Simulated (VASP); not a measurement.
Input of a VASP 6.6.1 run:

INCAR

```
SYSTEM = NaLiICl
ALGO = Normal
EDIFF = 1E-6
ENCUT = 750
GGA = CA
GGA_COMPAT = .FALSE.
ISIF = 2
ISMEAR = 0
LASPH = .TRUE.
LCHARG = .FALSE.
LREAL = .FALSE.
LWAVE = .FALSE.
NBANDS = 20
NELM = 120
PREC = Accurate
SIGMA = 0.1
```

KPOINTS

```
k-points
0
G
  4 4 4
  0 0 0
```

Contents of POSCAR:

```
NaLiICl
1.0
    4.0916360000      0.0000000000      0.0000000000
    0.0000000000      4.0916360000      0.0000000000
    0.0000000000      0.0000000000      6.2153440000
Na Li I Cl
1 1 1 1
Direct
    0.5000000000      0.5000000000      0.5000000000
    0.0000000000      0.0000000000      0.0000000000
    0.5000000000      0.5000000000      0.0000000000
    0.0000000000      0.0000000000      0.5000000000
```

Potentials or basis: VASP PAW LDA potentials, release 64 (Na_pv, Li_sv, I, Cl).

The run is started by

```bash
$ cat potpaw_LDA.64/Na_pv/POTCAR potpaw_LDA.64/Li_sv/POTCAR potpaw_LDA.64/I/POTCAR potpaw_LDA.64/Cl/POTCAR > POTCAR
$ mpirun -np 1 vasp_std > vasp.out
```

Q: Estimate the pressure.

A: -2.3 GPa.

Q: Estimate the band gap on the k mesh.

A: 3.85 eV (least direct gap 4.15 eV).

Stress tensor (GPa, compression positive):
```
-2.35  0.00  0.00
 0.00 -2.35  0.00
 0.00  0.00 -2.27
```

Caveat: spin-orbit coupling is left out, which moves the levels of the heavy elements. A k mesh can miss the band edges.

Run time: the LDA single point behind this (4 atoms in its input) took 37 s on one MPI rank of Intel Xeon (Emerald Rapids). The host was shared with other jobs, which can slow a run.
